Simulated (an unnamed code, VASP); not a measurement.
**One calculation of Ti3Sb2Se3, two programs**

The input INCAR:

```
SYSTEM = Ti3Sb2Se3
ALGO = Normal
EDIFF = 1E-6
ENCUT = 500
GGA = PE
GGA_COMPAT = .False.
ISIF = 2
ISMEAR = 0
ISPIN = 2
LASPH = .True.
LCHARG = .False.
LMAXMIX = 4
LORBIT = 11
LREAL = .False.
LWAVE = .False.
MAGMOM = 1 1 1 0 0 0 0 0
NBANDS = 46
NELM = 200
PREC = Accurate
SIGMA = 0.1
```

Contents of KPOINTS:

```
k-points
0
Gamma
  6 6 1
  0 0 0
```

The input POSCAR:

```
Ti3Sb2Se3
1.0
    3.5377633642      0.0000000000      0.0000000000
   -1.7688816821      3.0637929460      0.0000000000
    0.0000000000      0.0000000000     17.0947773031
Ti Sb Se
3 2 3
Direct
    0.6666666667      0.3333333333      0.0884423630
    0.3333333333      0.6666666667      0.9115576370
    0.0000000000      0.0000000000      0.5000000000
    0.3333333333      0.6666666667      0.2071415847
    0.6666666667      0.3333333333      0.7928584153
    0.0000000000      0.0000000000      0.0000000000
    0.3333333333      0.6666666667      0.5913016402
    0.6666666667      0.3333333333      0.4086983598
```

Input for the unnamed code:

```yaml
crystal:
  lattice:
    - [3.5377633642, 0.0, 0.0]
    - [-1.7688816821, 3.063792946, 0.0]
    - [0.0, 0.0, 17.0947773031]
  atoms:
    - { symbol: Ti, position: [0.6666666667, 0.3333333333, 0.088442363], spin: 1.0 }
    - { symbol: Ti, position: [0.3333333333, 0.6666666667, 0.911557637], spin: 1.0 }
    - { symbol: Ti, position: [0.0, 0.0, 0.5], spin: 1.0 }
    - { symbol: Sb, position: [0.3333333333, 0.6666666667, 0.2071415847] }
    - { symbol: Sb, position: [0.6666666667, 0.3333333333, 0.7928584153] }
    - { symbol: Se, position: [0.0, 0.0, 0.0] }
    - { symbol: Se, position: [0.3333333333, 0.6666666667, 0.5913016402] }
    - { symbol: Se, position: [0.6666666667, 0.3333333333, 0.4086983598] }
basis:
  ecutwfc: 420
kpoints:
  mp_grid: { grid: [6, 6, 1] }
hamiltonian:
  xc: pbe
scf:
  occupations: { method: gaussian, width: 0.1 }
  lower_state_search: "off"
output:
  forces: true
  stress: true
  eigenvalues: true
  populations: true
magnetization:
  spin_polarized: true
```

Alike in both runs: task single point; functional PBE; k mesh 6 × 6 × 1; occupations gaussian, width 0.1 eV; collinear spin.

|  | VASP | unnamed code |
| --- | --- | --- |
| version | VASP 6.6.1 | unnamed code |
| potentials or method | VASP PAW PBE potentials, release 64 (Ti_sv, Sb, Se) | scalar-relativistic, plane waves, PAW |
| plane-wave cutoff (eV) | 500 | 420 |
| valence electrons in the cell | 64 | 114 |

|  | VASP | unnamed code | unnamed code less VASP |
| --- | --- | --- | --- |
| gap on the k mesh at the Fermi level (eV) | none | none | - |
| pressure (GPa) | 0.1 | 0.1 | -0.06 |
| rms of the force components (eV/Å) | 0.026 | 0.027 | +0.0015 |
| net moment per atom (μB) | 0.00 | 0.00 | 0.000 |

Atom by atom the forces differ by 0.006 eV/Å (rms over components). A gap of «none» marks a metal or a gap that the smearing closes. With one functional, cell and mesh, what is left measures potentials, basis and numerics. VASP's potentials hold 64 valence electrons a cell and the unnamed code's 114, so a difference there can come from the potentials and not from the codes. The unnamed code's warnings: seeded moment not kept.

The k mesh is coarse, so the values compare programs but aren't converged. Neither program's run includes spin-orbit coupling.

Time and hardware:

|  | unnamed code | VASP |
| --- | --- | --- |
| wall time | 20 s | not given |
| run on | 1 thread | 1 core |
| processor | Intel Xeon at 2.7 GHz | Intel Xeon Platinum 8259CL (Skylake/Cascade Lake) |
| launch command | `dft run input.yaml --threads 1 --pin off --max-ram 2560MiB --backend cpu --events-out ev --progress --plain --runs-dir out` | `mpirun -np 1 vasp_std > vasp.out` |

Each run was timed once on a host shared with other jobs, which can slow it. A run may also have computed things that aren't shown. The unnamed code was a development build.
